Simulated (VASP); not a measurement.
Write the native input for VASP 6.6.1 that does the following.

- Task: single point
- Functional: PBE
- Potentials or basis: VASP PAW PBE potentials, release 64 (Ga_d, Pt, Cl)
- Cutoff: 500 eV
- k mesh: 3 × 3 × 2
- Occupations: gaussian, width 0.15 eV
- Spin: no spin polarisation
- Dipole correction: no
- Further INCAR settings: ALGO = Normal; EDIFF = 1e-06; NBANDS = 41

The structure of Ga2PtCl4 lies in POSCAR:

```
Ga2PtCl4
1.0
    4.4062829717      0.0000000000      0.0000000000
    0.0000000000      4.4062829717      0.0000000000
    0.0000000000      0.0000000000      8.2406901550
Ga Pt Cl
2 1 4
Direct
    0.0000000000      0.5000000000      0.0000000000
    0.5000000000      0.0000000000      0.0000000000
    0.5000000000      0.5000000000      0.5000000000
    0.0000000000      0.5000000000      0.3183687720
    0.5000000000      0.0000000000      0.3183687720
    0.0000000000      0.5000000000      0.6816312280
    0.5000000000      0.0000000000      0.6816312280
```

The cell was generated, and may not be a known phase.

These files were run (other wordings do the same):

INCAR

```
SYSTEM = Ga2PtCl4
PREC = Accurate
ENCUT = 500
EDIFF = 1E-6
ISMEAR = 0
SIGMA = 0.15
LREAL = .False.
LASPH = .True.
NELM = 120
ALGO = Normal
ISIF = 2
LWAVE = .False.
LCHARG = .False.
GGA = PE
NBANDS = 41
GGA_COMPAT = .False.
```

KPOINTS

```
Automatic mesh
0
Gamma
  3 3 2
  0 0 0
```

Potentials or basis: VASP PAW PBE potentials, release 64 (Ga_d, Pt, Cl).

The run is started by

```sh
$ cat potpaw_PBE.64/Ga_d/POTCAR potpaw_PBE.64/Pt/POTCAR potpaw_PBE.64/Cl/POTCAR > POTCAR
$ mpirun -np 1 vasp_std > vasp.out
```

It gave:

| Item | Value |
| --- | --- |
| Pressure | -0.1 GPa |
| Largest force | 0.077 eV/Å |
| Band gap on the k mesh | zero (bands 32 and 33 overlap by 0.47 eV) |

Caveat: the k points lie up to 0.48 Å⁻¹ apart; spin-orbit coupling is left out, which moves the levels of the heavy elements.

It took 32 s on 1 thread of Intel Xeon 8481C, with other jobs on the host, peak memory 0.25 GiB.
